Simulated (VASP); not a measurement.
A run of VASP 6.6.1 is set up as follows.

File INCAR:

```
SYSTEM = CsCl
  PREC = Accurate
  ENCUT = 500
  EDIFF = 1E-6
  ISMEAR = 0
  SIGMA = 0.05
  LREAL = .FALSE.
  LASPH = .TRUE.
  NELM = 120
  ALGO = Normal
  ISIF = 2
  LWAVE = .FALSE.
  LCHARG = .FALSE.
  GGA = PE
  NBANDS = 15
  GGA_COMPAT = .FALSE.
```

KPOINTS

```
regular mesh
0
G
  6 6 6
  0 0 0
```

The input POSCAR:

```
CsCl
1.0
    4.3291500000      0.0000000000      0.0000000000
    0.0000000000      4.3291500000      0.0000000000
    0.0000000000      0.0000000000      3.9168500000
Cs Cl
1 1
Direct
    0.0000000000      0.0000000000      0.0000000000
    0.5000000000      0.5000000000      0.5000000000
```

Potentials or basis: VASP PAW PBE potentials, release 64 (Cs_sv, Cl).

Launch:

```sh
$ cat potpaw_PBE.64/Cs_sv/POTCAR potpaw_PBE.64/Cl/POTCAR > POTCAR
$ mpirun -np 1 vasp_std > vasp.out
```

What does it give for the band gap on the k mesh?

4.72 eV, direct.

What does it give for the pressure?

0.2 GPa.

Stress tensor (GPa, compression positive):
```
-0.74  0.00  0.00
 0.00 -0.74  0.00
 0.00  0.00  2.13
```

Caveat: the cell differs from its parent crystal (strain +0.050 along x and y, -0.050 along z); spin-orbit coupling is left out, which moves the levels of the heavy elements. A k mesh can miss the band edges.

The PBE single point behind this (2 atoms in its input) took 38 s of wall time on one MPI rank of Intel Xeon 8259CL. The host was shared with other jobs, which can slow a run.
